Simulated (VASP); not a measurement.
A run of VASP 6.6.1 is set up as follows.

File INCAR:

```
  PREC = Accurate
  ENCUT = 600
  EDIFF = 1E-6
  ISMEAR = 0
  SIGMA = 0.2
  LREAL = F
  LASPH = T
  NELM = 120
  ALGO = Normal
  ISIF = 2
  LWAVE = F
  LCHARG = F
  GGA = PE
  NBANDS = 39
  GGA_COMPAT = F
```

Contents of KPOINTS:

```
Automatic mesh
0
Gamma
  4 4 3
```

File POSCAR:

```
Ta5N
1.0
    4.9689257000      0.0000000000      0.0000000000
   -2.4844628500      4.3032158857      0.0000000000
    0.0000000000      0.0000000000      4.7437854530
Ta N
5 1
Direct
    0.0000000000      0.6685693174      0.0000000000
    0.3333333333      0.6666666667      0.5000000000
    0.6685693174      0.0000000000      0.0000000000
    0.6666666667      0.3333333333      0.5000000000
    0.3314306826      0.3314306826      0.0000000000
    0.0000000000      0.0000000000      0.5000000000
```

Potentials or basis: VASP PAW PBE potentials, release 64 (Ta_pv, N).

Command:

```console
$ cat potpaw_PBE.64/Ta_pv/POTCAR potpaw_PBE.64/N/POTCAR > POTCAR
$ mpirun -np 1 vasp_std > vasp.out
```

Predict the pressure.

0.1 GPa.

Estimate the largest force.

0.012 eV/Å.

Estimate the band gap on the k mesh.

zero (bands 30 and 31 overlap by 1.10 eV).

Forces on the atoms (eV/Å):
```
Ta  -0.006  0.010  0.000
Ta   0.000  0.000  0.000
Ta   0.012  0.000  0.000
Ta   0.000  0.000  0.000
Ta  -0.006 -0.010  0.000
N    0.000  0.000  0.000
```

Caveat: the k points lie up to 0.44 Å⁻¹ apart, too coarse for converged energies and pressures of a metal; spin-orbit coupling is left out, which moves the levels of the heavy elements.

Time and hardware: the PBE single point behind this (6 atoms in its input) took 38 s (wall time) on one MPI rank of Intel Xeon 8481C. The host was shared with other jobs, which can slow a run.
